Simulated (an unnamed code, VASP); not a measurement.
# One calculation of Si, two programs

File INCAR:

```
SYSTEM = Si
PREC = Accurate
ENCUT = 520
EDIFF = 1E-6
ISMEAR = 0
SIGMA = 0.03
LREAL = .FALSE.
LASPH = .TRUE.
NELM = 100
ALGO = Normal
ISIF = 2
LWAVE = .FALSE.
LCHARG = .FALSE.
NBANDS = 16
```

File KPOINTS:

```
Automatic mesh
0
G
  12 12 6
  0 0 0
```

POSCAR

```
Si
1.0
    3.5355671602     -0.0507524963      0.0000000000
   -1.8117365313      3.5481970502      0.0000000000
    0.0000000000      0.0000000000      6.2886938331
Si
4
Direct
    0.3333333333      0.6666666667      0.0630360460
    0.6666666667      0.3333333333      0.5630360460
    0.3333333333      0.6666666667      0.4369639540
    0.6666666667      0.3333333333      0.9369639540
```

Input for the unnamed code:

```yaml
crystal:
  lattice:
    - [3.5355671602, -0.0507524963, 0.0]
    - [-1.8117365313, 3.5481970502, 0.0]
    - [0.0, 0.0, 6.2886938331]
  atoms:
    - { symbol: Si, position: [0.3333333333, 0.6666666667, 0.063036046] }
    - { symbol: Si, position: [0.6666666667, 0.3333333333, 0.563036046] }
    - { symbol: Si, position: [0.3333333333, 0.6666666667, 0.436963954] }
    - { symbol: Si, position: [0.6666666667, 0.3333333333, 0.936963954] }
basis:
  ecutwfc: 420
kpoints:
  mp_grid: { grid: [12, 12, 6] }
hamiltonian:
  xc: lda
  pseudopotentials: { kind: paw, paw: { folder: soft_1 } }
scf:
  occupations: { method: gaussian, width: 0.03 }
output:
  forces: true
  stress: true
  eigenvalues: true
```

Change from the starting cell: engineering shear strain xy -0.0267, strain +e along x and -e along y -0.0700.

Alike in both runs: task single point; functional LDA; k mesh 12 × 12 × 6; occupations gaussian, width 0.03 eV; no spin polarisation.

|  | VASP | unnamed code |
| --- | --- | --- |
| version | VASP 6.6.1 | unnamed code |
| potentials or method | VASP PAW LDA potentials, release 64 (Si) | scalar-relativistic, plane waves, PAW |
| plane-wave cutoff (eV) | 520 | 420 |
| valence electrons in the cell | 16 | 16 |

```csv
,VASP,unnamed code,unnamed code less VASP
gap on the k mesh at the Fermi level (eV),none,none,-
pressure (GPa),1.6,1.5,-0.06
"traceless stress, the component that is largest in VASP (GPa)",12.65,12.59,-0.055
rms of the force components (eV/Å),0.620,0.618,-0.0022
```

The unnamed code warns that its potentials were made for another functional, while VASP's fit it. LDA's correlation is that of Perdew and Zunger in VASP and of Perdew and Wang (1992) in the unnamed code. Atom by atom the forces differ by 0.002 eV/Å (rms over components). A gap of «none» marks a metal or a gap that the smearing closes.

Time and hardware:

|  | unnamed code | VASP |
| --- | --- | --- |
| wall time | 16 s | not given |
| run on | 2 threads | 1 core |
| processor | Arm Neoverse N1 | Intel Xeon Platinum 8259CL (Skylake/Cascade Lake) |
| launch command | `dft run input.yaml --threads 2 --pin off --max-ram 4096MiB --backend cpu --events-out ev --progress --plain --runs-dir out` | `mpirun -np 1 vasp_std > vasp.out` |

Each time is that of a single run on a host shared with other jobs, which can slow it. A run may also have computed things that aren't shown. The unnamed code was a development build.
